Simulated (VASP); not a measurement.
# C in VASP: single point with PBE

Aim: the single point of C with PBE.

All numbers are computed with VASP 6.6.1; they aren't measurements. Logs are shortened: lines on timing, memory, paths and dates and some standing lists are left out, and cuts for length are marked.

### Step 1. The cell of the first run

The cell holds a slab with vacuum, 24 atoms: a = 5.051 Å, b = 2.526 Å, c = 24.422 Å, α = 90.00°, β = 90.00°, γ = 90.00°.

### Step 2. Single point, PBE

File INCAR:

```
SYSTEM = C
PREC     = Accurate       ! precision mode
ENCUT    = 520            ! plane-wave cutoff, eV
EDIFF    = 1E-6           ! SCF threshold, eV
ISMEAR   = 0              ! smearing method
SIGMA    = 0.03           ! smearing width, eV
LREAL    = .False.        ! projectors in reciprocal space
LASPH    = .True.         ! aspherical terms in the spheres
NELM     = 120            ! most SCF steps
ALGO     = Normal         ! electronic algorithm
ISIF     = 2              ! what is computed and relaxed
LWAVE    = .False.        ! write WAVECAR
LCHARG   = .False.        ! write CHGCAR
LDIPOL   = .True.       
IDIPOL   = 3            
DIPOL    = 0.5 0.5 0.500
GGA      = PE             ! functional
NBANDS   = 66             ! bands
ISYM     = 0            
GGA_COMPAT= .False.      
NELMDL   = -8
```

File KPOINTS:

```
Automatic mesh
0
Gamma
  4 7 1
  0 0 0
```

File POSCAR:

```
C
1.0
    5.0510419996      0.0000000000      0.0000000000
    0.0000000000      2.5255209497      0.0000000000
    0.0000000000      0.0000000000     24.4219716025
C
24
Direct
   -0.1138908717      0.0007376784      0.3059357272
    0.6129879274      1.0007087386      0.3058924607
    0.5179744829      0.5007944795      0.3336462533
   -0.0189845689      0.5006583099      0.3337150936
    0.2497568729      0.5007316576      0.3664435244
    0.7490578921      0.5007522992      0.3773292729
    0.7491094790      1.0007507104      0.4117112243
    0.2499521664      1.0007328910      0.4051800963
    0.4951798566      0.0008532263      0.4454994961
    0.0043116719      0.0007687451      0.4448530681
    0.0041889120      0.5007958362      0.4812368825
    0.4953758351      0.5008751789      0.4821868455
    0.7543455744      0.5009704381      0.5178628875
    0.2455280262      0.5009477311      0.5188052786
    0.2453828572      0.0009755566      0.5551969047
    0.7545580947      0.0009954745      0.5545616926
   -0.0002133695      0.0010406250      0.5948915654
    0.5005858943      0.0010612998      0.5883557188
    0.5006473114      0.5010493483      0.6227571763
   -0.0002114016      0.5010434935      0.6336443280
    0.2686531295      0.5010297005      0.6663493795
    0.7316638060      0.5010691253      0.6664874378
    0.6364761135      0.0010470160      0.6942196631
    0.3633673440      0.0010574309      0.6941717599
```

Potentials or basis: VASP PAW PBE potentials, release 64 (C).

The run is started by

```sh
$ cat potpaw_PBE.64/C/POTCAR > POTCAR
$ mpirun -np 1 vasp_std > vasp.out
```

OUTCAR:

```text
SYSTEM = C
   PREC = Accurate
   ENCUT = 520
   EDIFF = 1E-6
   ISMEAR = 0
   LREAL = .False.
   LASPH = .True.
   NELM = 120
   ISIF = 2
   GGA = PE
   ISYM = 0
   NELMDL = -8

 ion  position               nearest neighbor table
   1  0.886  0.001  0.306-   2 1.38   4 1.51   4 1.51
   2  0.613  0.001  0.306-   1 1.38   3 1.51   3 1.51
   3  0.518  0.501  0.334-   2 1.51   2 1.51   5 1.57   6 1.58
   4  0.981  0.501  0.334-   1 1.51   1 1.51   5 1.58   6 1.58
   5  0.250  0.501  0.366-   3 1.57   4 1.58   8 1.58   8 1.58
   6  0.749  0.501  0.377-   7 1.52   7 1.52   3 1.58   4 1.58
   7  0.749  0.001  0.412-   6 1.52   6 1.52  10 1.52   9 1.53
   8  0.250  0.001  0.405-  10 1.57   5 1.58   5 1.58   9 1.58
[... 12 lines left out ...]
  21  0.269  0.501  0.666-  24 1.51  24 1.51  20 1.58  19 1.58
  22  0.732  0.501  0.666-  23 1.51  23 1.51  20 1.57  19 1.58
  23  0.636  0.001  0.694-  24 1.38  22 1.51  22 1.51
  24  0.363  0.001  0.694-  23 1.38  21 1.51  21 1.51

IMPORTANT INFORMATION: All symmetrisations will be switched off!
NOSYMM: (Re-)initialisation of all symmetry stuff for point group C_1.

----------------------------------------------------------------------------------------

                                     Primitive cell

  volume of cell :     311.5392

  direct lattice vectors                    reciprocal lattice vectors
     5.051042000  0.000000000  0.000000000     0.197978952  0.000000000  0.000000000
     0.000000000  2.525520950  0.000000000     0.000000000  0.395957911  0.000000000
     0.000000000  0.000000000 24.421971603     0.000000000  0.000000000  0.040946735

  length of vectors
     5.051042000  2.525520950 24.421971603     0.197978952  0.395957911  0.040946735

  position of ions in fractional coordinates (direct lattice)
     0.886109128  0.000737678  0.305935727
     0.612987927  0.000708739  0.305892461
     0.517974483  0.500794480  0.333646253
     0.981015431  0.500658310  0.333715094
     0.249756873  0.500731658  0.366443524
     0.749057892  0.500752299  0.377329273
[... 16 lines left out ...]
     0.636476114  0.001047016  0.694219663
     0.363367344  0.001057431  0.694171760

  ion indices of the primitive-cell ions
   primitive index   ion index
                 1           1
                 2           2
                 3           3
                 4           4
                 5           5
                 6           6
[... 16 lines left out ...]
                23          23
                24          24

----------------------------------------------------------------------------------------

 KPOINTS: Automatic mesh

Automatic generation of k-mesh.
 Grid dimensions read from file:
 generate k-points for:    4    7    1

 Generating k-lattice:

  Cartesian coordinates                     Fractional coordinates (reciprocal lattice)
     0.049494738  0.000000000  0.000000000     0.250000000  0.000000000  0.000000000
     0.000000000  0.056565416  0.000000000     0.000000000  0.142857143  0.000000000
     0.000000000  0.000000000  0.040946735     0.000000000  0.000000000  1.000000000

  Length of vectors
     0.049494738  0.056565416  0.040946735

  Shift w.r.t. Gamma in fractional coordinates (k-lattice)
     0.000000000  0.000000000  0.000000000

 Subroutine IBZKPT returns following result:
 ===========================================

 Found     15 irreducible k-points:

 Following reciprocal coordinates:
            Coordinates               Weight
  0.000000  0.000000  0.000000      1.000000
  0.250000  0.000000  0.000000      2.000000
  0.500000  0.000000  0.000000      1.000000
  0.000000  0.142857  0.000000      2.000000
  0.250000  0.142857  0.000000      2.000000
 -0.250000  0.142857  0.000000      2.000000
  0.500000  0.142857  0.000000      2.000000
  0.000000  0.285714  0.000000      2.000000
  0.250000  0.285714  0.000000      2.000000
 -0.250000  0.285714  0.000000      2.000000
  0.500000  0.285714  0.000000      2.000000
  0.000000  0.428571  0.000000      2.000000
  0.250000  0.428571  0.000000      2.000000
 -0.250000  0.428571  0.000000      2.000000
  0.500000  0.428571  0.000000      2.000000
   k-points           NKPTS =     15   k-points in BZ     NKDIM =     15   number of bands    NBANDS=     66
   number of dos      NEDOS =    301   number of ions     NIONS =     24
   total plane-waves  NPLWV = 153600
   dimension x,y,z NGX =    40 NGY =   20 NGZ =  192
   dimension x,y,z NGXF=    80 NGYF=   40 NGZF=  384
   ions per type =              24
   NGX,Y,Z   is equivalent  to a cutoff of  13.17, 13.17, 13.07 a.u.
   NGXF,Y,Z  is equivalent  to a cutoff of  26.33, 26.33, 26.14 a.u.
 SYSTEM =  C
   PREC   = accura    normal or accurate (medium, high low for compatibility)
   ISTART =      0    job   : 0-new  1-cont  2-samecut
   ICHARG =      2    charge: 1-file 2-atom 10-const
   ISPIN  =      1    spin polarized calculation?
   LNONCOLLINEAR =      F non collinear calculations
   LSORBIT =      F    spin-orbit coupling
   LASPH  =      T    aspherical Exc in radial PAW
   ENCUT  =  520.0 eV  38.22 Ry    6.18 a.u.   9.39  4.70 45.41*2*pi/ulx,y,z
   NELM   =    120;   NELMIN=  2; NELMDL= -8     # of ELM steps
   EDIFF  = 0.1E-05   stopping-criterion for ELM
   LREAL  =      F    real-space projection
   EDIFFG = 0.1E-04   stopping-criterion for IOM
   NSW    =      0    number of steps for IOM
   IBRION =     -1    ionic relax: 0-MD 1-quasi-New 2-CG
   NFREE  =      0    steps in history (QN), initial steepest desc. (CG)
   ISIF   =      2    stress and relaxation
   ISYM   =      0    0-nonsym 1-usesym 2-fastsym
   POTIM  = 0.5000    time-step for ionic-motion
   TEBEG  =    0.0;   TEEND  =   0.0 temperature during run
   PSTRESS=    0.0 pullay stress
   NELECT =      96.0000    total number of electrons
   NUPDOWN=      -1.0000    fix difference up-down
   EMIN   =  10.00;   EMAX   =-10.00  energy-range for DOS
   EFERMI =   0.00;   METHOD = LEGACY
   ISMEAR =     0;   SIGMA  =   0.03  broadening in eV -4-tet -1-fermi 0-gaus
   EFERMI_NEDOS =   21; number of points for ismear=-14 and -15
   IALGO  =     38    algorithm
   IMIX   =      4    mixing-type and parameters
     AMIX     =   0.40;   BMIX     =  1.00
     AMIX_MAG =   1.60;   BMIX_MAG =  1.00
  volume/ion in A,a.u.               =      12.98        87.60
  Fermi-wavevector in a.u.,A,eV,Ry     =   1.105760  2.089584 16.635925  1.222706
  Thomas-Fermi vector in A             =   2.242252
   LORBIT       =      0    0 simple, 1 ext, 2 COOP (PROOUT), +10 PAW based schemes
   GGA     = PE    functional components
   LHFCALC =     F    Hartree Fock is set to
   AEXX    =    0.0000 exact exchange contribution
   IVDW    =     0    specifies the selected vdW correction
   LEPSILON=     F    determine dielectric tensor
   LRPA    =     F    only Hartree local field effects (RPA)
 non-spin polarized calculation
 Gauss-broadening in eV      SIGMA  =   0.03
  energy-cutoff  :      520.00
  volume of cell :      311.54
 maximum number of plane-waves:      8437
 NGX is ok and might be reduce to    40

 dipolmoment           0.000000      0.000000     -0.000067 electrons x Angstroem

 number of electron      96.0000005 magnetization

 dipolmoment           0.000000      0.000000      0.000007 electrons x Angstroem

 Free energy of the ion-electron system (eV)
  ---------------------------------------------------
  ext. energy  EPLUGINS =         0.00000000
  ---------------------------------------------------
  free energy    TOTEN  =      -210.68903647 eV

  energy without entropy =     -210.68903647  energy(sigma->0) =     -210.68903647

 E-fermi :   1.2751     XC(G=0):  -6.5643

 val. band max:        1.1039570189   @ k =   0.5000   0.1429   0.0000
 cond. band min:       2.5263449364   @ k =   0.5000   0.4286   0.0000
 fundamental gap:      1.4223879175
 Fermi energy:         1.2751148631

 k-point     1 :       0.0000    0.0000    0.0000
  band No.  band energies     occupation
      1     -20.3751      2.00000
      2     -19.8762      2.00000
      3     -18.9926      2.00000
      4     -17.6107      2.00000
      5     -15.8999      2.00000
      6     -15.8227      2.00000
[... 52 lines left out ...]
     59       6.7414      0.00000
     60       7.0557      0.00000

 k-point     2 :       0.2500    0.0000    0.0000
  band No.  band energies     occupation
      1     -20.1131      2.00000
      2     -19.6687      2.00000
      3     -18.8416      2.00000
      4     -17.6862      2.00000
      5     -17.5010      2.00000
      6     -16.7742      2.00000
[... 52 lines left out ...]
     59       7.3567      0.00000
     60       7.3779      0.00000

 k-point     3 :       0.5000    0.0000    0.0000
  band No.  band energies     occupation
      1     -19.5614      2.00000
      2     -19.4120      2.00000
      3     -18.8729      2.00000
      4     -18.4371      2.00000
      5     -17.8002      2.00000
      6     -17.2221      2.00000
[... 692 lines left out ...]
      6     -14.4088      2.00000
[... 52 lines left out ...]
     59       8.5863      0.00000
     60       8.8282      0.00000

 k-point    15 :       0.5000    0.4286    0.0000
  band No.  band energies     occupation
      1     -16.2763      2.00000
      2     -16.1394      2.00000
      3     -15.6396      2.00000
      4     -15.2356      2.00000
      5     -14.6749      2.00000
      6     -14.2737      2.00000
[... 52 lines left out ...]
     59       8.3070      0.00000
     60       8.5501      0.00000
 [bands above 60 left out]

------------------------ aborting loop because EDIFF is reached ----------------------------------------

 vacuum level on the upper side and lower side of the slab       (xc-potential included)        -0.124        -0.124

  FORCE on cell =-STRESS in cart. coord.  units (eV):
  Direction    XX          YY          ZZ          XY          YZ          ZX
  --------------------------------------------------------------------------------------
  -------------------------------------------------------------------------------------
  Total       -6.1676685     10.1851447      0.3887522      0.0025571     -0.0351485     -0.0373188
  in kB      -31.7189591     52.3799534      1.9992668      0.0131507     -0.1807608     -0.1919226
  external PRESSURE =       7.5534204 kB  Pullay stress =       0.0000000 kB

 VOLUME and BASIS-vectors are now :
 -----------------------------------------------------------------------------
  energy-cutoff  :      520.00
  volume of cell :      311.54
      direct lattice vectors                 reciprocal lattice vectors
     5.051042000  0.000000000  0.000000000     0.197978952  0.000000000  0.000000000
     0.000000000  2.525520950  0.000000000     0.000000000  0.395957911  0.000000000
     0.000000000  0.000000000 24.421971603     0.000000000  0.000000000  0.040946735

 POSITION                                       TOTAL-FORCE (eV/Angst)
 -----------------------------------------------------------------------------------
      4.47577      0.00186      7.47155         0.061238     -0.006080     -0.031941
      3.09623      0.00179      7.47050        -0.051828      0.007169     -0.035478
      2.61631      1.26477      8.14830        -0.058048     -0.008177     -0.015493
      4.95515      1.26442      8.14998         0.051176      0.009108      0.009200
      1.26153      1.26461      8.94927         0.032245     -0.000255     -0.021364
      3.78352      1.26466      9.21512        -0.018738     -0.001265     -0.004773
[... 16 lines left out ...]
      3.21487      0.00264     16.95421         0.065321      0.001754      0.031374
      1.83538      0.00267     16.95304        -0.057598     -0.002331      0.017719
 -----------------------------------------------------------------------------------
    total drift:                                0.000029     -0.000146      0.000017

  FREE ENERGIE OF THE ION-ELECTRON SYSTEM (eV)
  ---------------------------------------------------
  free  energy   TOTEN  =      -210.6890364676 eV

  energy  without entropy=     -210.6890364676  energy(sigma->0) =     -210.68903647

 vacuum level on the upper side and lower side of the slab         6.684         6.684
```

It took 23 min on 1 thread of Oxide Virtual Turin-like, shared host; peak memory 0.45 GiB.

Results:

* Free energy: -210.6890 eV
* Largest force: 0.072 eV/Å

Forces on the atoms (eV/Å):
```
C    0.061 -0.006 -0.032
C   -0.052  0.007 -0.035
C   -0.058 -0.008 -0.015
C    0.051  0.009  0.009
C    0.032  0.000 -0.021
C   -0.019 -0.001 -0.005
C    0.011  0.003 -0.006
C   -0.027  0.003  0.018
C   -0.026 -0.003  0.007
C    0.029  0.001  0.030
C   -0.003  0.005  0.007
C    0.006  0.002  0.018
C   -0.005 -0.004 -0.009
C    0.000 -0.003  0.004
C   -0.022  0.001 -0.018
C    0.021  0.001 -0.008
C    0.004 -0.002 -0.017
C   -0.001 -0.005  0.012
C    0.010  0.001 -0.001
C   -0.004  0.000  0.017
C   -0.064  0.002  0.003
C    0.049 -0.003 -0.006
C    0.065  0.002  0.031
C   -0.058 -0.002  0.018
```
